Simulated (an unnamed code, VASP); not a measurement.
TiAl2O4 in VASP and in the unnamed code

Contents of INCAR:

```
SYSTEM = TiAl2O4
ALGO     = Normal         ! electronic algorithm
EDIFF    = 1E-6           ! SCF threshold, eV
ENCUT    = 520            ! plane-wave cutoff, eV
GGA      = PE             ! functional
ISIF     = 2              ! what is computed and relaxed
ISMEAR   = 0              ! smearing method
ISPIN    = 2              ! spin polarisation
LASPH    = .TRUE.         ! aspherical terms in the spheres
LCHARG   = .FALSE.        ! write CHGCAR
LMAXMIX  = 4              ! l up to which the mixer works
LORBIT   = 11             ! projections on sites
LREAL    = .FALSE.        ! projectors in reciprocal space
LWAVE    = .FALSE.        ! write WAVECAR
MAGMOM   = 1 0 0 0 0 0 0  ! initial moments
NBANDS   = 34             ! bands
NELM     = 150            ! most SCF steps
PREC     = Accurate       ! precision mode
SIGMA    = 0.1            ! smearing width, eV
```

File KPOINTS:

```
k-points
0
G
  6 6 2
  0 0 0
```

Contents of POSCAR:

```
TiAl2O4
1.0
    3.6981564700      0.0000000000      0.0000000000
   -1.8490782400      3.2026974500      0.0000000000
    0.0000000000      0.0000000000      8.2451380500
Ti Al O
1 2 4
Direct
    0.0000000000      0.0000000000      0.5000000000
    0.6666666700      0.3333333300      0.2445325400
    0.6666666700      0.3333333300      0.7554674600
    0.6666666700      0.3333333300      0.5000000000
    0.3333333300      0.6666666700      0.0000000000
    0.0000000000      0.0000000000      0.3067383400
    0.0000000000      0.0000000000      0.6932616600
```

Input for the unnamed code:

```yaml
crystal:
  lattice:
    - [3.69815647, 0.0, 0.0]
    - [-1.84907824, 3.20269745, 0.0]
    - [0.0, 0.0, 8.24513805]
  atoms:
    - { symbol: Ti, position: [0.0, 0.0, 0.5], spin: 1.0 }
    - { symbol: Al, position: [0.66666667, 0.33333333, 0.24453254] }
    - { symbol: Al, position: [0.66666667, 0.33333333, 0.75546746] }
    - { symbol: O, position: [0.66666667, 0.33333333, 0.5] }
    - { symbol: O, position: [0.33333333, 0.66666667, 0.0] }
    - { symbol: O, position: [0.0, 0.0, 0.30673834] }
    - { symbol: O, position: [0.0, 0.0, 0.69326166] }
basis:
  ecutwfc: 420
kpoints:
  mp_grid: { grid: [6, 6, 2] }
hamiltonian:
  xc: pbe
scf:
  occupations: { method: gaussian, width: 0.1 }
  lower_state_search: "off"
output:
  forces: true
  stress: true
  eigenvalues: true
  populations: true
magnetization:
  spin_polarized: true
```

Alike in both runs: task single point; functional PBE; k mesh 6 × 6 × 2; occupations gaussian, width 0.1 eV; collinear spin.

```csv
,VASP,unnamed code
version,VASP 6.6.1,unnamed code
potentials or method,"VASP PAW PBE potentials, release 64 (Ti_sv, Al, O)","scalar-relativistic, plane waves, PAW"
plane-wave cutoff (eV),520,420
valence electrons in the cell,42,42
```

|  | VASP | unnamed code | unnamed code less VASP |
| --- | --- | --- | --- |
| gap on the k mesh at the Fermi level (eV) | none | none | - |
| pressure (GPa) | 9.8 | 9.9 | +0.14 |
| traceless stress, the component that is largest in VASP (GPa) | 44.87 | 44.88 | +0.009 |
| rms of the force components (eV/Å) | 4.356 | 4.361 | +0.0054 |
| net moment per atom (μB) | 0.01 | 0.00 | -0.012 |

Atom by atom the forces differ by 0.007 eV/Å (rms over components). A gap of «none» marks a metal or a gap that the smearing closes. With one functional, cell and mesh, what is left measures potentials, basis and numerics. The unnamed code's warnings: seeded moment not kept.

The k mesh is coarse, so the values compare programs but aren't converged.

Cost of the runs:

|  | VASP | unnamed code |
| --- | --- | --- |
| wall time | not given | 55 s |
| run on | 1 core | 1 thread |
| processor | Intel Xeon 6975P-C (Granite Rapids) | Intel Xeon at 2.5 GHz (Skylake/Cascade Lake) |
| launch command | `mpirun -np 1 vasp_std > vasp.out` | `dft run input.yaml --threads 1 --pin off --max-ram 2560MiB --backend cpu --events-out ev --progress --plain --runs-dir out` |

Each run was timed once on a host shared with other jobs, which can slow it. A run may also have computed things that aren't shown. The unnamed code was a development build.
